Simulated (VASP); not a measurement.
Write the native input for VASP 6.6.1 that does the following.

```
Task                   : single point
Functional             : PBE
Potentials or basis    : VASP PAW PBE potentials, release 64 (Be, Te)
Cutoff                 : 600 eV
k mesh                 : 4 × 4 × 4
Occupations            : gaussian, width 0.2 eV
Spin                   : no spin polarisation
Dipole correction      : no
Further INCAR settings : ALGO = Normal; EDIFF = 1e-06; NBANDS = 23
```

The structure of BeTe2 lies in POSCAR:

```
BeTe2
1.0
   -3.1051471966      3.7013475812      3.7518371731
    3.1051471966     -3.7013475812      3.7518371731
    3.1051471966      3.7013475812     -3.7518371731
Be Te
2 4
Direct
    0.7445768792      0.4945768792      0.2500000000
    0.2554231208      0.5054231208      0.7500000000
    0.2353026399      0.7371596173      0.4981430226
    0.7646973601      0.2628403827      0.5018569774
    0.7390165947      0.7371596173      0.0018569774
    0.2609834053      0.2628403827      0.9981430226
```

The cell was generated, and may not be a known phase.

The input as run:

INCAR

```
PREC = Accurate
ENCUT = 600
EDIFF = 1E-6
ISMEAR = 0
SIGMA = 0.2
LREAL = F
LASPH = T
NELM = 120
ALGO = Normal
ISIF = 2
LWAVE = F
LCHARG = F
GGA = PE
NBANDS = 23
GGA_COMPAT = F
```

KPOINTS

```
Automatic mesh
0
Gamma
  4 4 4
```

Potentials or basis: VASP PAW PBE potentials, release 64 (Be, Te).

The run is started by

```sh
$ cat potpaw_PBE.64/Be/POTCAR potpaw_PBE.64/Te/POTCAR > POTCAR
$ mpirun -np 1 vasp_std > vasp.out
```

It gave:

```
Pressure               : 0.2 GPa
Largest force          : 0.080 eV/Å
Band gap on the k mesh : zero (bands 14 and 15 overlap by 1.82 eV)
```

Caveat: spin-orbit coupling is left out, which moves the levels of the heavy elements.

Run time: 110 s on 1 thread of Intel Xeon 8481C, on a shared host, peak memory 0.36 GiB.
